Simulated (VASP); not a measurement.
## Te2Pt: single point with PBE+D3(BJ)

System: Te2Pt, a slab with vacuum.

```
Te Pt
1.0
     3.97349    0.00000    0.00000
    -1.98675    3.44115    0.00000
     0.00000    0.00000   23.13347
Te Pt
4 2
Direct
  0.66667 0.33333 0.19452
  0.33333 0.66667 0.31616
  0.33333 0.83333 0.47852
  0.66667 0.50000 0.60016
  0.00000 0.00000 0.25551
  0.00000 0.16667 0.53917
```

This cell differs from its parent crystal: layers slid over each other, then relaxed in part.

| Item | Value |
| --- | --- |
| Program | VASP 6.6.1 |
| Task | single point |
| Functional | PBE |
| Dispersion | D3(BJ) |
| Potentials or basis | VASP PAW PBE potentials, release 64 (Te, Pt) |
| Cutoff | 400 eV |
| k mesh | 9 × 9 × 1 |
| Occupations | gaussian, width 0.05 eV |
| Spin | no spin polarisation |
| Dipole correction | yes |
| Further INCAR settings | ALGO = Normal; EDIFF = 1e-06; NBANDS = 31; NELMDL = -8 |

```yaml
Largest_force: 0.070 eV/Å
Band_gap_on_the_k_mesh: 0.29 eV (least direct gap 0.59 eV)
Dispersion_energy_per_atom: -0.397 eV
```

Forces in eV/Å, atoms in the order of the input:
```
Te   0.010 -0.024  0.019
Te   0.034 -0.059 -0.017
Te  -0.034  0.059  0.017
Te  -0.016  0.020 -0.019
Pt  -0.009  0.022  0.000
Pt   0.015 -0.019  0.000
```

Levels at points of the mesh, in eV from the valence-band top:
```tsv
k point	band 20	band 21	band 22	band 23	band 24	band 25
(0.00, 0.00, 0.00)	-0.22	-0.18	-0.17	2.08	2.10	2.18
```

Wall time 10 min on 1 thread of Oxide Virtual Turin-like Processor (shared host), peak memory 0.39 GiB.

Caveat: the cell differs from its parent crystal (layers slid over each other, then relaxed in part); spin-orbit coupling is left out, which moves the levels of the heavy elements.
